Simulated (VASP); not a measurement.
Input of a VASP 6.6.1 run:

The input INCAR:

```
AGGAC = 1.0
AGGAX = 1.0
ALDAC = 0.0
ALDAX = 1.0
ALGO = Normal
EDIFF = 1E-6
ENCUT = 520
GGA = B5
ISIF = 2
ISMEAR = -1
LASPH = True
LCHARG = True
LELF = True
LREAL = False
LVHAR = True
LWAVE = False
NBANDS = 22
NELM = 60
PREC = Accurate
SIGMA = 0.1
```

File KPOINTS:

```
k-points
0
Gamma
  9 9 13
```

The input POSCAR:

```
Pd
1.0
    4.7245907004      0.0000000000      0.0000000000
   -2.3622953502      4.0916155690      0.0000000000
    0.0000000000      0.0000000000      2.8047256483
Pd
3
Direct
    0.0000000000      1.0000000000      1.0000000000
    0.3333333333      0.6666666667      0.5000000000
    0.6666666667      0.3333333333      0.5000000000
```

Potentials or basis: VASP PAW PBE potentials, release 64 (Pd).

The run is started by

```console
$ cat potpaw_PBE.64/Pd/POTCAR > POTCAR
$ mpirun -np 1 vasp_std > vasp.out
```

Problem. What does it give for the band gap on the k mesh?

Solution. Zero (bands 15 and 16 overlap by 0.66 eV).

Problem. Predict the pressure.

Solution. -7.5 GPa.

Caveat: the cell stands under tension; the PAW data sets were made with another functional, which shifts forces and pressure a little.

The BLYP single point behind this (3 atoms in its input) took 2.3 min of wall time on one MPI rank of Intel Xeon 8259CL. The host was shared with other jobs, which can slow a run.
